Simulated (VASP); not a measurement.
**YTe: relaxation of cell and atoms with LDA**

The system is YTe.

```
CELL_PARAMETERS angstrom
4.10909 0.00000 0.00000
-2.05455 3.55858 0.00000
0.00000 0.00000 4.06167
ATOMIC_POSITIONS crystal
Y 0.00000 0.00000 0.00000
Te 0.33333 0.66667 0.50000
```

```json
{
 "Program": "VASP 6.6.1",
 "Task": "relaxation of cell and atoms",
 "Functional": "LDA",
 "Potentials or basis": "VASP PAW LDA potentials, release 64 (Y_sv, Te)",
 "Cutoff": "500 eV",
 "k mesh": "6 × 6 × 5",
 "Occupations": "fermi-dirac, width 0.05 eV",
 "Spin": "no spin polarisation",
 "Dipole correction": "no",
 "Further INCAR settings": "ALGO = Normal; EDIFF = 1e-07; IBRION = 2; EDIFFG = -0.03; NSW = 60; ISIF = 3"
}
```

| Property | Result |
| --- | --- |
| Relaxed volume | 27.62 Å³/atom |
| Relaxed cell | a = 4.004 Å, b = 4.004 Å, c = 3.980 Å, α = 90.00°, β = 90.00°, γ = 120.00° |
| Space group after relaxing (to 0.1 Å) | P-6m2 (No. 187) |
| Energy gained by relaxing | 29.1 meV/atom |
| Ionic steps | 6 |
| Pressure after relaxing | 0.1 GPa |
| Band gap on the k mesh | zero (an odd number of electrons rules out a gap without spin polarisation) |

Step by step:
```tsv
step	energy change (eV)	largest force (eV/Å)	pressure (GPa)	volume (Å³)
1	0.0000	0.0000	-4.35	59.39
2	-0.0243	0.0000	4.01	52.73
3	-0.0575	0.0000	-0.06	55.46
4	-0.0575	0.0000	0.04	55.38
5	-0.0581	0.0000	0.07	55.31
6	-0.0583	0.0000	0.09	55.24
```

Final structure:
```
Y Te
1.0
     4.00352    0.00000    0.00000
    -2.00176    3.46715    0.00000
     0.00000    0.00000    3.97989
Y Te
1 1
Direct
  0.00000 0.00000 0.00000
  0.33333 0.66667 0.50000
```

Levels at points of the mesh, in eV from the Fermi level:
| k point | band 5 | band 6 | band 7 | band 8 | band 9 | band 10 | band 11 | band 12 |
| --- | --- | --- | --- | --- | --- | --- | --- | --- |
| (0.00, 0.00, 0.00) | -12.75 | -2.17 | -2.17 | -1.95 | -1.22 | 1.99 | 2.51 | 2.51 |
| (0.50, 0.00, 0.00) | -11.62 | -5.57 | -2.75 | -2.08 | -0.88 | 2.04 | 3.36 | 3.44 |

Run time: 74 s on 1 thread of Intel(R) Xeon(R) Processor (Emerald Rapids) (shared host), peak memory 0.17 GiB.

Caveat: spin-orbit coupling is left out, which moves the levels of the heavy elements; an odd number of electrons without spin polarisation forces a metal; a magnetic or distorted state may lie lower.
